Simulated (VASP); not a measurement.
Write the native input for VASP 6.6.1 that does the following.

| Property | Result |
| --- | --- |
| Task | single point |
| Functional | PBE |
| Potentials or basis | VASP PAW PBE potentials, release 64 (Hg, Mn_pv) |
| Cutoff | 500 eV |
| k mesh | 4 × 4 × 4 |
| Occupations | fermi-dirac, width 0.1 eV |
| Spin | collinear spin, ferromagnetic start |
| Starting moments | [0.0, 4.5] μB |
| Dipole correction | no |
| Further INCAR settings | ALGO = Normal; EDIFF = 1e-06; NBANDS = 24 |

The structure of MnHg lies in POSCAR:

```
MnHg
1.0
    3.2880000000      0.0000000000      0.0000000000
    0.0000000000      3.2880000000      0.0000000000
    0.0000000000      0.0000000000      3.3130000000
Hg Mn
1 1
Direct
    0.0000000000      0.0000000000      0.0000000000
    0.5000000000      0.5000000000      0.5000000000
```

One way to write it, as run:

INCAR

```
SYSTEM = MnHg
ALGO = Normal ; EDIFF = 1E-6
ENCUT = 500 ; GGA = PE
GGA_COMPAT = .False. ; ISIF = 2
ISMEAR = -1 ; ISPIN = 2
LASPH = .True. ; LCHARG = .False.
LMAXMIX = 4 ; LORBIT = 11
LREAL = .False. ; LWAVE = .False.
MAGMOM = 0 4.5 ; NBANDS = 24
NELM = 200 ; PREC = Accurate
SIGMA = 0.1
```

KPOINTS

```
k-points
0
Gamma
  4 4 4
  0 0 0
```

Potentials or basis: VASP PAW PBE potentials, release 64 (Hg, Mn_pv).

Run with:

```console
$ cat potpaw_PBE.64/Hg/POTCAR potpaw_PBE.64/Mn_pv/POTCAR > POTCAR
$ mpirun -np 1 vasp_std > vasp.out
```

Results of the run:

```json
{
  "Pressure": "1.0 GPa",
  "Net moment": "3.72 μB per cell",
  "Site moments": "Hg -0.07; Mn +3.68 μB",
  "Valence electrons inside the program's atomic spheres": "Hg 10.59; Mn 11.44"
}
```

Caveat: the k points lie up to 0.48 Å⁻¹ apart.

Run time: 29 s on 1 thread of AMD EPYC 7R43 64-Core Processor (Zen 3), on a shared host, peak memory 0.13 GiB.
